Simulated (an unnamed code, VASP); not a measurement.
# LiBr in VASP and in the unnamed code

INCAR

```
  PREC = Accurate
  ENCUT = 750
  EDIFF = 1E-6
  ISMEAR = 0
  SIGMA = 0.01
  LREAL = F
  LASPH = T
  NELM = 120
  ALGO = Normal
  ISIF = 2
  LWAVE = F
  LCHARG = F
  GGA = PE
  NBANDS = 12
  GGA_COMPAT = F
```

File KPOINTS:

```
Automatic mesh
0
Gamma
  3 3 3
```

Contents of POSCAR:

```
LiBr
1.0
    0.0000000000      2.7506500000      2.7506500000
    2.7506500000      0.0000000000      2.7506500000
    2.7506500000      2.7506500000      0.0000000000
Li Br
1 1
Direct
    0.0065874994      0.0009193958     -0.0001885748
    0.4994278479      0.4999201465      0.5000163786
```

Input for the unnamed code:

```yaml
crystal:
  lattice:
    - [0.0, 2.75065, 2.75065]
    - [2.75065, 0.0, 2.75065]
    - [2.75065, 2.75065, 0.0]
  atoms:
    - { symbol: Li, position: [0.006587499408320994, 0.0009193957523676295, -0.00018857482105536657] }
    - { symbol: Br, position: [0.49942784792877926, 0.4999201465452315, 0.5000163786013545] }
basis:
  ecutwfc: 450.0
kpoints:
  mp_grid:
    grid: [3, 3, 3]
hamiltonian:
  xc: pbe
scf:
  occupations:
    method: fixed
output:
  forces: true
```

Alike in both runs: task single point; functional PBE; k mesh 3 × 3 × 3; no spin polarisation.

```csv
,VASP,unnamed code
version,VASP 6.6.1,unnamed code
potentials or method,"VASP PAW PBE potentials, release 64 (Li_sv, Br), cutoff 750 eV","plane waves, PAW"
occupations,"gaussian, width 0.01 eV",fixed
valence electrons in the cell,10,10
```

|  | VASP | unnamed code | unnamed code less VASP |
| --- | --- | --- | --- |
| rms of the force components (eV/Å) | 0.007 | 0.007 | +0.0001 |

Atom by atom the forces differ by 0.000 eV/Å (rms over components).

The k mesh is coarse, so the values compare programs but aren't converged.
